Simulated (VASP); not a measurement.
A run of VASP 6.6.1:

The input POSCAR:

```
Al3Cu
1.0
    3.8891206689      0.0000000000      0.0000000000
    0.0000000000      3.8891206689      0.0000000000
    0.0000000000      0.0000000000      3.8891206689
Al Cu
3 1
Direct
    0.0000000000      0.5000000000      0.5000000000
    0.5000000000      0.0000000000      0.5000000000
    0.5000000000      0.5000000000      0.0000000000
    0.0000000000      0.0000000000     -0.0257127532
```

Contents of INCAR.step1:

```
ALGO = Normal
EDIFF = 1E-4
ENCUT = 520
GGA = PE
ISMEAR = 0
LASPH = T
LCHARG = F
LREAL = F
LWAVE = T
NBANDS = 18
NELM = 100
PREC = Accurate
SIGMA = 0.15
```

INCAR.step2

```
ALGO = Normal
EDIFF = 1E-6
ENCUT = 520
ISIF = 2
ISMEAR = 0
ISTART = 1
LASPH = T
LCHARG = F
LMIXTAU = T
LREAL = F
LWAVE = F
METAGGA = R2SCAN
NBANDS = 18
NELM = 100
PREC = Accurate
SIGMA = 0.15
```

The input KPOINTS:

```
k-points
0
Gamma
  12 12 12
```

Potentials or basis: VASP PAW PBE potentials, release 64 (Al, Cu).

Launch:

```console
$ cat potpaw_PBE.64/Al/POTCAR potpaw_PBE.64/Cu/POTCAR > POTCAR
$ cp INCAR.step1 INCAR
$ mpirun -np 1 vasp_std > vasp.out
$ cp INCAR.step2 INCAR
$ mpirun -np 1 vasp_std > vasp.out
```

Hardware: 1 thread of Intel(R) Xeon(R) Platinum 8488C (Sapphire Rapids) (shared host).

**Question.** How long does it take, and how much memory?

**Answer.** It took 10 min on 1 thread of Intel(R) Xeon(R) Platinum 8488C (Sapphire Rapids), with other jobs on the host, peak memory 0.32 GiB. Counts: k points 196.
